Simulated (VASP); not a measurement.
# Y (Fm-3m) in VASP: notebook

Runs on Y. Level: PBE. Tasks: single point.

Program: VASP 6.6.1. These are calculated values, not measurements. Logs are shortened: lines on timing, memory, paths and dates and some standing lists are left out, and cuts for length are marked.

## (1) The cell of the first run

It takes space group Fm-3m (No. 225, cubic). Conventional cell: a = 5.106 Å, b = 5.106 Å, c = 5.106 Å, α = 90.00°, β = 90.00°, γ = 90.00°. Y (site symmetry m-3m) has 12 Y at 3.61 Å within 4.7 Å.

## (2) Single point, PBE (volume scaled by 1.025)

INCAR

```
SYSTEM = Y
  PREC = Accurate
  ENCUT = 520
  EDIFF = 1E-7
  ISMEAR = -1
  SIGMA = 0.03
  LREAL = .False.
  LASPH = .True.
  NELM = 60
  ALGO = Normal
  ISIF = 2
  LWAVE = .False.
  LCHARG = .True.
  GGA = PE
  LELF = .True.
  LVHAR = .True.
  NBANDS = 12
```

KPOINTS

```
Automatic mesh
0
Gamma
  12 12 12
  0 0 0
```

POSCAR

```
Y
1.0
    0.0000000000      2.5528547548      2.5528547548
    2.5528547548      0.0000000000      2.5528547548
    2.5528547548      2.5528547548      0.0000000000
Y
1
Direct
    0.0000000000      0.0000000000      0.0000000000
```

Potentials or basis: VASP PAW PBE potentials, release 64 (Y_sv).

The run is started by

```console
cat potpaw_PBE.64/Y_sv/POTCAR > POTCAR
mpirun -np 1 vasp_std > vasp.out
```

OUTCAR:

```text
SYSTEM = Y
   PREC = Accurate
   ENCUT = 520
   EDIFF = 1E-7
   ISMEAR = -1
   LREAL = .False.
   LASPH = .True.
   NELM = 60
   ISIF = 2
   GGA = PE

 ion  position               nearest neighbor table
   1  0.000  0.000  0.000-

  LATTYP: Found a face centered cubic cell.
 ALAT       =     5.1057095096

  Lattice vectors:

 A1 = (   0.0000000000,   2.5528547548,   2.5528547548)
 A2 = (   2.5528547548,   0.0000000000,   2.5528547548)
 A3 = (   2.5528547548,   2.5528547548,   0.0000000000)

Analysis of symmetry for initial positions (statically):
=====================================================================
 Subroutine PRICEL returns:
 Original cell was already a primitive cell.

 Routine SETGRP: Setting up the symmetry group for a
 face centered cubic supercell.

 Subroutine GETGRP returns: Found 48 space group operations
 (whereof 48 operations were pure point group operations)
 out of a pool of 48 trial point group operations.

The static configuration has the point symmetry O_h .

Analysis of symmetry for dynamics (positions and initial velocities):
=====================================================================
 Subroutine PRICEL returns:
 Original cell was already a primitive cell.

 Routine SETGRP: Setting up the symmetry group for a
 face centered cubic supercell.

 Subroutine GETGRP returns: Found 48 space group operations
 (whereof 48 operations were pure point group operations)
 out of a pool of 48 trial point group operations.

The dynamic configuration has the point symmetry O_h .

 Subroutine INISYM returns: Found 48 space group operations
 (whereof 48 operations are pure point group operations),
 and found     1 'primitive' translations

----------------------------------------------------------------------------------------

                                     Primitive cell

  volume of cell :      33.2743

  direct lattice vectors                    reciprocal lattice vectors
     0.000000000  2.552854755  2.552854755    -0.195859165  0.195859165  0.195859165
     2.552854755  0.000000000  2.552854755     0.195859165 -0.195859165  0.195859165
     2.552854755  2.552854755  0.000000000     0.195859165  0.195859165 -0.195859165

  length of vectors
     3.610281817  3.610281817  3.610281817     0.339238024  0.339238024  0.339238024

  position of ions in fractional coordinates (direct lattice)
     0.000000000  0.000000000  0.000000000

  ion indices of the primitive-cell ions
   primitive index   ion index
                 1           1

----------------------------------------------------------------------------------------

 KPOINTS: Automatic mesh

Automatic generation of k-mesh.
 Grid dimensions read from file:
 generate k-points for:   12   12   12

 Generating k-lattice:

  Cartesian coordinates                     Fractional coordinates (reciprocal lattice)
    -0.016321597  0.016321597  0.016321597     0.083333333  0.000000000  0.000000000
     0.016321597 -0.016321597  0.016321597     0.000000000  0.083333333  0.000000000
     0.016321597  0.016321597 -0.016321597     0.000000000  0.000000000  0.083333333

  Length of vectors
     0.028269835  0.028269835  0.028269835

  Shift w.r.t. Gamma in fractional coordinates (k-lattice)
     0.000000000  0.000000000  0.000000000

 Subroutine IBZKPT returns following result:
 ===========================================

 Found     72 irreducible k-points:

 Following reciprocal coordinates:
            Coordinates               Weight
  0.000000  0.000000  0.000000      1.000000
  0.083333  0.000000  0.000000      8.000000
  0.166667  0.000000  0.000000      8.000000
  0.250000  0.000000  0.000000      8.000000
  0.333333  0.000000  0.000000      8.000000
  0.416667  0.000000  0.000000      8.000000
[... 16 lines left out ...]
  0.500000  0.166667  0.000000     24.000000
 -0.416667  0.166667  0.000000     24.000000
 [... further k-points ...]
   k-points           NKPTS =     72   k-points in BZ     NKDIM =     72   number of bands    NBANDS=     12
   number of dos      NEDOS =    301   number of ions     NIONS =      1
   total plane-waves  NPLWV =  21952
   dimension x,y,z NGX =    28 NGY =   28 NGZ =   28
   dimension x,y,z NGXF=    56 NGYF=   56 NGZF=   56
   ions per type =               1
   NGX,Y,Z   is equivalent  to a cutoff of  12.89, 12.89, 12.89 a.u.
   NGXF,Y,Z  is equivalent  to a cutoff of  25.79, 25.79, 25.79 a.u.
 SYSTEM =  Y
   PREC   = accura    normal or accurate (medium, high low for compatibility)
   ISTART =      0    job   : 0-new  1-cont  2-samecut
   ICHARG =      2    charge: 1-file 2-atom 10-const
   ISPIN  =      1    spin polarized calculation?
   LNONCOLLINEAR =      F non collinear calculations
   LSORBIT =      F    spin-orbit coupling
   LASPH  =      T    aspherical Exc in radial PAW
   ENCUT  =  520.0 eV  38.22 Ry    6.18 a.u.   6.71  6.71  6.71*2*pi/ulx,y,z
   NELM   =     60;   NELMIN=  2; NELMDL= -5     # of ELM steps
   EDIFF  = 0.1E-06   stopping-criterion for ELM
   LREAL  =      F    real-space projection
   EDIFFG = 0.1E-05   stopping-criterion for IOM
   NSW    =      0    number of steps for IOM
   IBRION =     -1    ionic relax: 0-MD 1-quasi-New 2-CG
   NFREE  =      0    steps in history (QN), initial steepest desc. (CG)
   ISIF   =      2    stress and relaxation
   ISYM   =      2    0-nonsym 1-usesym 2-fastsym
   POTIM  = 0.5000    time-step for ionic-motion
   TEBEG  =    0.0;   TEEND  =   0.0 temperature during run
   PSTRESS=    0.0 pullay stress
   NELECT =      11.0000    total number of electrons
   NUPDOWN=      -1.0000    fix difference up-down
   EMIN   =  10.00;   EMAX   =-10.00  energy-range for DOS
   EFERMI =   0.00;   METHOD = LEGACY
   ISMEAR =    -1;   SIGMA  =   0.03  broadening in eV -4-tet -1-fermi 0-gaus
   EFERMI_NEDOS =   21; number of points for ismear=-14 and -15
   IALGO  =     38    algorithm
   IMIX   =      4    mixing-type and parameters
     AMIX     =   0.40;   BMIX     =  1.00
     AMIX_MAG =   1.60;   BMIX_MAG =  1.00
  volume/ion in A,a.u.               =      33.27       224.55
  Fermi-wavevector in a.u.,A,eV,Ry     =   1.131974  2.139120 17.434018  1.281364
  Thomas-Fermi vector in A             =   2.268674
   LORBIT       =      0    0 simple, 1 ext, 2 COOP (PROOUT), +10 PAW based schemes
   GGA     = PE    functional components
   LHFCALC =     F    Hartree Fock is set to
   AEXX    =    0.0000 exact exchange contribution
   IVDW    =     0    specifies the selected vdW correction
   LEPSILON=     F    determine dielectric tensor
   LRPA    =     F    only Hartree local field effects (RPA)
 non-spin polarized calculation
  energy-cutoff  :      520.00
  volume of cell :       33.27
 maximum number of plane-waves:       934
   NGX = 13   NGY = 13   NGZ = 13

 number of electron      11.0000001 magnetization

 Free energy of the ion-electron system (eV)
  ---------------------------------------------------
  ext. energy  EPLUGINS =         0.00000000
  ---------------------------------------------------
  free energy    TOTEN  =        -6.40529573 eV

  energy without entropy =       -6.40006698  energy(sigma->0) =       -6.40268135

 E-fermi :   2.9884     XC(G=0):  -9.3741

 val. band max:        2.9616914385   @ k =  -0.2500   0.4167   0.1667
 cond. band min:       2.9978497338   @ k =  -0.3333   0.2500   0.0000
 fundamental gap:      0.0361582954
 Fermi energy:         2.9883506691

 k-point     1 :       0.0000    0.0000    0.0000
  band No.  band energies     occupation
      1     -39.7443      2.00000
      2     -19.4572      2.00000
      3     -19.4572      2.00000
      4     -19.4572      2.00000
      5      -1.7310      2.00000
      6       4.7548      0.00000
      7       4.7548      0.00000
      8       4.7548      0.00000
      9       6.7061      0.00000
     10       6.7061      0.00000
     11      11.8964      0.00000
     12      15.0964      0.00000

 k-point     2 :       0.0833    0.0000    0.0000
  band No.  band energies     occupation
      1     -39.7403      2.00000
      2     -19.4942      2.00000
      3     -19.4619      2.00000
      4     -19.4619      2.00000
      5      -1.5624      2.00000
      6       4.5673      0.00000
      7       4.8330      0.00000
      8       4.8330      0.00000
      9       6.6210      0.00000
     10       6.6210      0.00000
     11      12.2783      0.00000
     12      14.3398      0.00000

 k-point     3 :       0.1667    0.0000    0.0000
  band No.  band energies     occupation
      1     -39.7296      2.00000
      2     -19.5938      2.00000
      3     -19.4748      2.00000
      4     -19.4748      2.00000
      5      -1.0844      2.00000
      6       4.1384      0.00000
      7       4.9888      0.00000
      8       4.9888      0.00000
      9       6.5055      0.00000
     10       6.5055      0.00000
     11      12.8402      0.00000
     12      13.5718      0.00000
[... 286 lines left out ...]
 k-point    23 :       0.5000    0.1667    0.0000
  band No.  band energies     occupation
      1     -39.6805      2.00000
      2     -19.9289      2.00000
      3     -19.6054      2.00000
      4     -19.5566      2.00000
      5       1.5092      2.00000
      6       3.0187      0.53393
      7       4.0953      0.00000
      8       5.1583      0.00000
      9       8.1683      0.00000
     10       8.2266      0.00000
     11      10.2286      0.00000
     12      13.0612      0.00000

 k-point    24 :      -0.4167    0.1667    0.0000
  band No.  band energies     occupation
      1     -39.6795      2.00000
      2     -19.9334      2.00000
      3     -19.6227      2.00000
      4     -19.5458      2.00000
      5       1.5996      2.00000
      6       3.0837      0.07991
      7       4.0672      0.00000
      8       5.0892      0.00000
      9       7.7339      0.00000
     10       8.6793      0.00000
     11      10.2040      0.00000
     12      13.0557      0.00000

 [... further k-points ...]

------------------------ aborting loop because EDIFF is reached ----------------------------------------

  FORCE on cell =-STRESS in cart. coord.  units (eV):
  Direction    XX          YY          ZZ          XY          YZ          ZX
  --------------------------------------------------------------------------------------
  -------------------------------------------------------------------------------------
  Total       -0.2207384     -0.2207384     -0.2207384     -0.0000000      0.0000000      0.0000000
  in kB      -10.6286982    -10.6286982    -10.6286982     -0.0000000      0.0000000      0.0000000
  external PRESSURE =     -10.6286982 kB  Pullay stress =       0.0000000 kB

 VOLUME and BASIS-vectors are now :
 -----------------------------------------------------------------------------
  energy-cutoff  :      520.00
  volume of cell :       33.27
      direct lattice vectors                 reciprocal lattice vectors
     0.000000000  2.552854755  2.552854755    -0.195859165  0.195859165  0.195859165
     2.552854755  0.000000000  2.552854755     0.195859165 -0.195859165  0.195859165
     2.552854755  2.552854755  0.000000000     0.195859165  0.195859165 -0.195859165

 POSITION                                       TOTAL-FORCE (eV/Angst)
 -----------------------------------------------------------------------------------
      0.00000      0.00000      0.00000        -0.000000     -0.000000     -0.000000
 -----------------------------------------------------------------------------------
    total drift:                               -0.000000     -0.000000     -0.000000

  FREE ENERGIE OF THE ION-ELECTRON SYSTEM (eV)
  ---------------------------------------------------
  free  energy   TOTEN  =        -6.4052957316 eV

  energy  without entropy=       -6.4000669779  energy(sigma->0) =       -6.40268135
```

Run time: 27 s. Hardware: 1 thread of Intel Xeon 6975P-C (Granite Rapids), shared host; peak memory 0.17 GiB.

What came out:

```yaml
Free_energy: -6.4053 eV
Pressure: -1.1 GPa
```

## (3) Single point, PBE (volume scaled by 1.05)

INCAR

```
SYSTEM = Y
ALGO = Normal
EDIFF = 1E-6
ENCUT = 520
GGA = PE
ISIF = 2
ISMEAR = -1
LASPH = .True.
LCHARG = .True.
LELF = .True.
LREAL = .False.
LVHAR = .True.
LWAVE = .False.
NBANDS = 12
NELM = 60
PREC = Accurate
SIGMA = 0.03
```

KPOINTS

```
k-points
0
Gamma
  12 12 12
  0 0 0
```

POSCAR

```
Y
1.0
    0.0000000000      2.5734431823      2.5734431823
    2.5734431823      0.0000000000      2.5734431823
    2.5734431823      2.5734431823      0.0000000000
Y
1
Direct
    0.0000000000      0.0000000000      0.0000000000
```

Potentials or basis: VASP PAW PBE potentials, release 64 (Y_sv).

The run is started by

```console
cat potpaw_PBE.64/Y_sv/POTCAR > POTCAR
mpirun -np 1 vasp_std > vasp.out
```

Wall time 23 s (1 thread of Intel Xeon 6975P-C (Granite Rapids), shared host); peak memory 0.18 GiB.

The run converged. Its results:

```yaml
Free_energy: -6.3978 eV
Pressure: -1.9 GPa
```

Levels at points of the mesh, in eV from the Fermi level:
| k point | band 1 | band 2 | band 3 | band 4 | band 5 | band 6 | band 7 | band 8 | band 9 | band 10 |
| --- | --- | --- | --- | --- | --- | --- | --- | --- | --- | --- |
| (0.00, 0.00, 0.00) | -42.80 | -22.52 | -22.52 | -22.52 | -4.68 | 1.74 | 1.74 | 1.74 | 3.63 | 3.63 |
| (0.50, 0.00, 0.00) | -42.74 | -23.01 | -22.59 | -22.59 | -1.92 | 0.49 | 1.58 | 1.58 | 4.99 | 4.99 |
| (0.50, 0.50, 0.00) | -42.73 | -22.98 | -22.70 | -22.70 | -1.64 | -0.79 | 1.89 | 5.00 | 5.38 | 5.38 |
